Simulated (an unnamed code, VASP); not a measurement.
## YAlSe3 in VASP and in the unnamed code

File INCAR:

```
SYSTEM = YAlSe3
PREC = Accurate
ENCUT = 500
EDIFF = 1E-7
ISMEAR = 0
SIGMA = 0.1
LREAL = .FALSE.
LASPH = .TRUE.
NELM = 120
ALGO = Normal
ISIF = 3
LWAVE = .FALSE.
LCHARG = .FALSE.
GGA = PE
IBRION = 2
NSW = 90
EDIFFG = -0.04
GGA_COMPAT = .FALSE.
NELMIN = 4
```

Contents of KPOINTS:

```
Automatic mesh
0
G
  6 6 2
  0 0 0
```

The input POSCAR:

```
YAlSe3
1.0
    3.6988948851      0.0000000000      0.0000000000
    0.0000000000      3.6988948851      0.0000000000
    0.0000000000      0.0000000000     10.1273577915
Y Al Se
1 1 3
Direct
    0.5000000000      0.5000000000      0.0000000000
    0.5000000000      0.5000000000      0.5000000000
    0.5000000000      0.5000000000      0.2563852149
    0.5000000000      0.5000000000      0.7436147851
    0.0000000000      0.0000000000      0.5000000000
```

Input for the unnamed code:

```yaml
crystal:
  lattice:
    - [3.6988948851, 0.0, 0.0]
    - [0.0, 3.6988948851, 0.0]
    - [0.0, 0.0, 10.1273577915]
  atoms:
    - { symbol: "Y", position: [0.5, 0.5, 0.0] }
    - { symbol: Al, position: [0.5, 0.5, 0.5] }
    - { symbol: Se, position: [0.5, 0.5, 0.2563852149] }
    - { symbol: Se, position: [0.5, 0.5, 0.7436147851] }
    - { symbol: Se, position: [0.0, 0.0, 0.5] }
basis:
  ecutwfc: 420
kpoints:
  mp_grid: { grid: [6, 6, 2] }
hamiltonian:
  xc: pbe
scf:
  occupations: { method: gaussian, width: 0.1 }
  lower_state_search: "off"
output:
  forces: true
  stress: true
  eigenvalues: true
relax:
  adjacent_minimum: "off"
  f_tol: 0.04
  max_steps: 70
  cell: { stress_tol: 0.4 }
```

Alike in both runs: task relaxation of cell and atoms; functional PBE; k mesh 6 × 6 × 2; occupations gaussian, width 0.1 eV; no spin polarisation.

|  | VASP | unnamed code |
| --- | --- | --- |
| version | VASP 6.6.1 | unnamed code |
| potentials or method | VASP PAW PBE potentials, release 64 (Y_sv, Al, Se) | scalar-relativistic, plane waves, PAW |
| plane-wave cutoff (eV) | 500 | 420 |
| valence electrons in the cell | 32 | 62 |

The unnamed code gave:

| Item | Value |
| --- | --- |
| gap on the k mesh at the Fermi level, each at its own relaxed structure (eV) | none |
| relaxed volume (Å³/atom) | 28.02 |
| relaxed length of the cell vector where the two differ most in proportion (Å) | 3.732 |

Q: Which values does VASP return?

A: gap on the k mesh at the Fermi level, each at its own relaxed structure (eV): none; relaxed volume (Å³/atom): 27.97; relaxed length of the cell vector where the two differ most in proportion (Å): 3.727.

A gap of «none» marks a metal or a gap that the smearing closes. VASP's potentials hold 32 valence electrons a cell and the unnamed code's 62, so a difference there can come from the potentials and not from the codes.

Wall times: PBE cell relaxation in the unnamed code, 25 s on one thread of Intel Xeon Platinum 8259CL (Skylake/Cascade Lake). The hosts were shared, so the times are rough. The unnamed code was a development build.
